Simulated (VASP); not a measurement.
# GaAs (F-43m) in VASP: settings compared

GaAs is run at these levels: PBE, PBE+D4; tasks: single point.

All numbers are computed with VASP 6.6.1; they aren't measurements. Logs are shortened: lines on timing, memory, paths and dates and some standing lists are left out, and cuts for length are marked.

## 1. The cell of the first run

Symmetry: F-43m, No. 216, cubic system. The conventional cell has a = 5.599 Å, b = 5.599 Å, c = 5.599 Å, α = 90.00°, β = 90.00°, γ = 90.00°. Ga (site symmetry -43m) has 4 As at 2.42 Å within 3.2 Å. As (site symmetry -43m) has 4 Ga at 2.42 Å within 3.2 Å.

## 2. Single point, PBE

File INCAR:

```
  ALGO = Normal
  EDIFF = 1E-6
  ENCUT = 500
  GGA = PE
  GGA_COMPAT = F
  ISIF = 2
  ISMEAR = -4
  LASPH = T
  LCHARG = T
  LELF = T
  LREAL = F
  LVHAR = T
  LWAVE = F
  NBANDS = 16
  NELM = 120
  PREC = Accurate
  SIGMA = 0.1
```

File KPOINTS:

```
k-points
0
Gamma
  6 6 6
```

File POSCAR:

```
GaAs
1.0
    0.0000000000      2.7992580000      2.7992580000
    2.7992580000      0.0000000000      2.7992580000
    2.7992580000      2.7992580000      0.0000000000
Ga As
1 1
Direct
    0.0000000000      0.0000000000      0.0000000000
    0.2500000000      0.2500000000      0.2500000000
```

Potentials or basis: VASP PAW PBE potentials, release 64 (Ga_d, As).

Started as:

```bash
$ cat potpaw_PBE.64/Ga_d/POTCAR potpaw_PBE.64/As/POTCAR > POTCAR
$ mpirun -np 1 vasp_std > vasp.out
```

OUTCAR:

```text
EDIFF = 1E-6
   ENCUT = 500
   GGA = PE
   ISIF = 2
   ISMEAR = -4
   LASPH = T
   LREAL = F
   NELM = 120
   PREC = Accurate

 ion  position               nearest neighbor table
   1  0.000  0.000  0.000-   2 2.42   2 2.42   2 2.42   2 2.42
   2  0.250  0.250  0.250-   1 2.42   1 2.42   1 2.42   1 2.42

  LATTYP: Found a face centered cubic cell.
 ALAT       =     5.5985160000

  Lattice vectors:

 A1 = (   0.0000000000,   2.7992580000,   2.7992580000)
 A2 = (   2.7992580000,   0.0000000000,   2.7992580000)
 A3 = (   2.7992580000,   2.7992580000,   0.0000000000)

Analysis of symmetry for initial positions (statically):
=====================================================================
 Subroutine PRICEL returns:
 Original cell was already a primitive cell.

 Routine SETGRP: Setting up the symmetry group for a
 face centered cubic supercell.

 Subroutine GETGRP returns: Found 24 space group operations
 (whereof 24 operations were pure point group operations)
 out of a pool of 48 trial point group operations.

The static configuration has the point symmetry T_d .

Analysis of symmetry for dynamics (positions and initial velocities):
=====================================================================
 Subroutine PRICEL returns:
 Original cell was already a primitive cell.

 Routine SETGRP: Setting up the symmetry group for a
 face centered cubic supercell.

 Subroutine GETGRP returns: Found 24 space group operations
 (whereof 24 operations were pure point group operations)
 out of a pool of 48 trial point group operations.

The dynamic configuration has the point symmetry T_d .

 Subroutine INISYM returns: Found 24 space group operations
 (whereof 24 operations are pure point group operations),
 and found     1 'primitive' translations

----------------------------------------------------------------------------------------

                                     Primitive cell

  volume of cell :      43.8691

  direct lattice vectors                    reciprocal lattice vectors
     0.000000000  2.799258000  2.799258000    -0.178618763  0.178618763  0.178618763
     2.799258000  0.000000000  2.799258000     0.178618763 -0.178618763  0.178618763
     2.799258000  2.799258000  0.000000000     0.178618763  0.178618763 -0.178618763

  length of vectors
     3.958748628  3.958748628  3.958748628     0.309376772  0.309376772  0.309376772

  position of ions in fractional coordinates (direct lattice)
     0.000000000  0.000000000  0.000000000
     0.250000000  0.250000000  0.250000000

  ion indices of the primitive-cell ions
   primitive index   ion index
                 1           1
                 2           2

----------------------------------------------------------------------------------------

 KPOINTS: k-points

Automatic generation of k-mesh.
 Grid dimensions read from file:
 generate k-points for:    6    6    6

 Generating k-lattice:

  Cartesian coordinates                     Fractional coordinates (reciprocal lattice)
    -0.029769794  0.029769794  0.029769794     0.166666667  0.000000000  0.000000000
     0.029769794 -0.029769794  0.029769794     0.000000000  0.166666667  0.000000000
     0.029769794  0.029769794 -0.029769794     0.000000000  0.000000000  0.166666667

  Length of vectors
     0.051562795  0.051562795  0.051562795

  Shift w.r.t. Gamma in fractional coordinates (k-lattice)
     0.000000000  0.000000000  0.000000000

 TETIRR: Found     35 inequivalent tetrahedra from     1296

 Subroutine IBZKPT returns following result:
 ===========================================

 Found     16 irreducible k-points:

 Following reciprocal coordinates:
            Coordinates               Weight
  0.000000  0.000000  0.000000      1.000000
  0.166667  0.000000  0.000000      8.000000
  0.333333  0.000000  0.000000      8.000000
  0.500000  0.000000  0.000000      4.000000
  0.166667  0.166667  0.000000      6.000000
  0.333333  0.166667  0.000000     24.000000
[... 8 lines left out ...]
 -0.333333  0.333333  0.166667     24.000000
 -0.333333  0.500000  0.166667     12.000000
   k-points           NKPTS =     16   k-points in BZ     NKDIM =     16   number of bands    NBANDS=     16
   number of dos      NEDOS =    301   number of ions     NIONS =      2
   total plane-waves  NPLWV =  27000
   dimension x,y,z NGX =    30 NGY =   30 NGZ =   30
   dimension x,y,z NGXF=    60 NGYF=   60 NGZF=   60
   ions per type =               1   1
   NGX,Y,Z   is equivalent  to a cutoff of  12.60, 12.60, 12.60 a.u.
   NGXF,Y,Z  is equivalent  to a cutoff of  25.20, 25.20, 25.20 a.u.
 SYSTEM =  unknown system
   PREC   = accura    normal or accurate (medium, high low for compatibility)
   ISTART =      0    job   : 0-new  1-cont  2-samecut
   ICHARG =      2    charge: 1-file 2-atom 10-const
   ISPIN  =      1    spin polarized calculation?
   LNONCOLLINEAR =      F non collinear calculations
   LSORBIT =      F    spin-orbit coupling
   LASPH  =      T    aspherical Exc in radial PAW
   ENCUT  =  500.0 eV  36.75 Ry    6.06 a.u.   7.22  7.22  7.22*2*pi/ulx,y,z
   NELM   =    120;   NELMIN=  2; NELMDL= -5     # of ELM steps
   EDIFF  = 0.1E-05   stopping-criterion for ELM
   LREAL  =      F    real-space projection
   EDIFFG = 0.1E-04   stopping-criterion for IOM
   NSW    =      0    number of steps for IOM
   IBRION =     -1    ionic relax: 0-MD 1-quasi-New 2-CG
   NFREE  =      0    steps in history (QN), initial steepest desc. (CG)
   ISIF   =      2    stress and relaxation
   ISYM   =      2    0-nonsym 1-usesym 2-fastsym
   POTIM  = 0.5000    time-step for ionic-motion
   TEBEG  =    0.0;   TEEND  =   0.0 temperature during run
   PSTRESS=    0.0 pullay stress
   NELECT =      18.0000    total number of electrons
   NUPDOWN=      -1.0000    fix difference up-down
   EMIN   =  10.00;   EMAX   =-10.00  energy-range for DOS
   EFERMI =   0.00;   METHOD = LEGACY
   ISMEAR =    -4;   SIGMA  =   0.10  broadening in eV -4-tet -1-fermi 0-gaus
   EFERMI_NEDOS =   21; number of points for ismear=-14 and -15
   IALGO  =     38    algorithm
   IMIX   =      4    mixing-type and parameters
     AMIX     =   0.40;   BMIX     =  1.00
     AMIX_MAG =   1.60;   BMIX_MAG =  1.00
  volume/ion in A,a.u.               =      21.93       148.02
  Fermi-wavevector in a.u.,A,eV,Ry     =   1.216502  2.298855 20.134942  1.479877
  Thomas-Fermi vector in A             =   2.351853
   LORBIT       =      0    0 simple, 1 ext, 2 COOP (PROOUT), +10 PAW based schemes
   GGA     = PE    functional components
   LHFCALC =     F    Hartree Fock is set to
   AEXX    =    0.0000 exact exchange contribution
   IVDW    =     0    specifies the selected vdW correction
   LEPSILON=     F    determine dielectric tensor
   LRPA    =     F    only Hartree local field effects (RPA)
 non-spin polarized calculation
 Fermi weights with tetrahedron method witout Bloechl corrections
  energy-cutoff  :      500.00
  volume of cell :       43.87
 maximum number of plane-waves:      1139
 NGX is ok and might be reduce to    30

 number of electron      18.0000014 magnetization

 Free energy of the ion-electron system (eV)
  ---------------------------------------------------
  ext. energy  EPLUGINS =         0.00000000
  ---------------------------------------------------
  free energy    TOTEN  =        -8.18902341 eV

  energy without entropy =       -8.18902341  energy(sigma->0) =       -8.18902341

 E-fermi :   4.2972     XC(G=0):  -9.7167

 val. band max:        4.2215931583   @ k =   0.0000   0.0000   0.0000
 cond. band min:       4.9642161427   @ k =   0.0000   0.0000   0.0000
 fundamental gap:      0.7426229844
 Fermi energy:         4.2971523263

 k-point     1 :       0.0000    0.0000    0.0000
  band No.  band energies     occupation
      1     -10.6528      2.00000
      2     -10.6528      2.00000
      3     -10.6528      2.00000
      4     -10.5663      2.00000
      5     -10.5663      2.00000
      6      -8.7205      2.00000
[... 8 lines left out ...]
     15      14.4121      0.00000
     16      14.4121      0.00000

 k-point     2 :       0.1667    0.0000    0.0000
  band No.  band energies     occupation
      1     -10.6786      2.00000
      2     -10.6462      2.00000
      3     -10.6462      2.00000
      4     -10.5665      2.00000
      5     -10.5665      2.00000
      6      -8.3855      2.00000
[... 8 lines left out ...]
     15      13.2973      0.00000
     16      13.2973      0.00000

 k-point     3 :       0.3333    0.0000    0.0000
  band No.  band energies     occupation
      1     -10.7226      2.00000
      2     -10.6354      2.00000
      3     -10.6354      2.00000
      4     -10.5645      2.00000
      5     -10.5645      2.00000
      6      -7.5179      2.00000
[... 8 lines left out ...]
     15      13.9524      0.00000
     16      13.9524      0.00000

 k-point     4 :       0.5000    0.0000    0.0000
  band No.  band energies     occupation
      1     -10.7421      2.00000
      2     -10.6315      2.00000
      3     -10.6315      2.00000
      4     -10.5620      2.00000
      5     -10.5620      2.00000
      6      -6.8612      2.00000
[... 8 lines left out ...]
     15      16.2312      0.00000
     16      16.2312      0.00000
[... 172 lines left out ...]
 k-point    14 :       0.5000    0.3333    0.1667
  band No.  band energies     occupation
      1     -10.7478      2.00000
      2     -10.6228      2.00000
      3     -10.6154      2.00000
      4     -10.5780      2.00000
      5     -10.5598      2.00000
      6      -6.8219      2.00000
[... 8 lines left out ...]
     15      15.5017      0.00000
     16      17.5581      0.00000

 k-point    15 :      -0.3333    0.3333    0.1667
  band No.  band energies     occupation
      1     -10.7559      2.00000
      2     -10.6222      2.00000
      3     -10.6100      2.00000
      4     -10.5753      2.00000
      5     -10.5625      2.00000
      6      -6.2811      2.00000
[... 8 lines left out ...]
     15      16.5723      0.00000
     16      17.1421      0.00000

 k-point    16 :      -0.3333    0.5000    0.1667
  band No.  band energies     occupation
      1     -10.7654      2.00000
      2     -10.6131      2.00000
      3     -10.6034      2.00000
      4     -10.5829      2.00000
      5     -10.5586      2.00000
      6      -6.0322      2.00000
[... 8 lines left out ...]
     15      16.6281      0.00000
     16      17.7488      0.00000

------------------------ aborting loop because EDIFF is reached ----------------------------------------

  FORCE on cell =-STRESS in cart. coord.  units (eV):
  Direction    XX          YY          ZZ          XY          YZ          ZX
  --------------------------------------------------------------------------------------
  -------------------------------------------------------------------------------------
  Total        1.6014529      1.6014529      1.6014529     -0.0000000      0.0000000      0.0000000
  in kB       58.4878938     58.4878938     58.4878938     -0.0000000      0.0000000      0.0000000
  external PRESSURE =      58.4878938 kB  Pullay stress =       0.0000000 kB

 VOLUME and BASIS-vectors are now :
 -----------------------------------------------------------------------------
  energy-cutoff  :      500.00
  volume of cell :       43.87
      direct lattice vectors                 reciprocal lattice vectors
     0.000000000  2.799258000  2.799258000    -0.178618763  0.178618763  0.178618763
     2.799258000  0.000000000  2.799258000     0.178618763 -0.178618763  0.178618763
     2.799258000  2.799258000  0.000000000     0.178618763  0.178618763 -0.178618763

 POSITION                                       TOTAL-FORCE (eV/Angst)
 -----------------------------------------------------------------------------------
      0.00000      0.00000      0.00000         0.000000     -0.000000     -0.000000
      1.39963      1.39963      1.39963        -0.000000      0.000000      0.000000
 -----------------------------------------------------------------------------------
    total drift:                               -0.000000     -0.000000     -0.000000

  FREE ENERGIE OF THE ION-ELECTRON SYSTEM (eV)
  ---------------------------------------------------
  free  energy   TOTEN  =        -8.1890234111 eV

  energy  without entropy=       -8.1890234111  energy(sigma->0) =       -8.18902341
```

It took 21 s on 1 thread of Intel Xeon 8481C, shared host; peak memory 0.17 GiB.

Results:

```yaml
Free_energy: -8.1890 eV
Pressure: 5.8 GPa
Band_gap_on_the_k_mesh: 0.74 eV
```

Caveat: the cell stands under pressure; semilocal functionals underestimate gaps, and a narrow one can read as zero.

## 3. Single point, PBE+D4

File INCAR:

```
ALGO = Normal
EDIFF = 1E-6
ENCUT = 500
GGA = PE
GGA_COMPAT = F
ISIF = 2
ISMEAR = -1
IVDW = 13
LASPH = T
LCHARG = F
LREAL = F
LWAVE = F
NBANDS = 16
NELM = 120
PREC = Accurate
SIGMA = 0.05
```

KPOINTS is that of step 2.

POSCAR is that of step 2.

Potentials or basis: VASP PAW PBE potentials, release 64 (Ga_d, As).

Started as:

```bash
$ cat potpaw_PBE.64/Ga_d/POTCAR potpaw_PBE.64/As/POTCAR > POTCAR
$ mpirun -np 1 vasp_std > vasp.out
```

It took 10 s on 1 thread of Intel Xeon 8481C, shared host; peak memory 0.17 GiB.

The run converged. Its results:

| Quantity | Value |
| --- | --- |
| Free energy | -9.0535 eV |
| Pressure | 2.7 GPa |
| Band gap on the k mesh | 0.74 eV |
| Dispersion energy per atom | -0.432 eV |

Levels at points of the mesh, in eV from the valence-band top:
| k point | band 6 | band 7 | band 8 | band 9 | band 10 | band 11 | band 12 | band 13 |
| --- | --- | --- | --- | --- | --- | --- | --- | --- |
| (0.00, 0.00, 0.00) | -12.94 | 0.00 | 0.00 | 0.00 | 0.74 | 3.73 | 3.73 | 3.73 |
| (0.50, 0.00, 0.00) | -11.08 | -6.81 | -1.19 | -1.19 | 1.08 | 4.64 | 4.64 | 7.78 |
| (0.50, 0.50, 0.00) | -10.30 | -6.96 | -2.79 | -2.79 | 1.40 | 1.63 | 10.40 | 10.40 |

Caveat: semilocal functionals underestimate gaps, and a narrow one can read as zero. A hybrid or GW would open this gap; PBE tends to underestimate it.
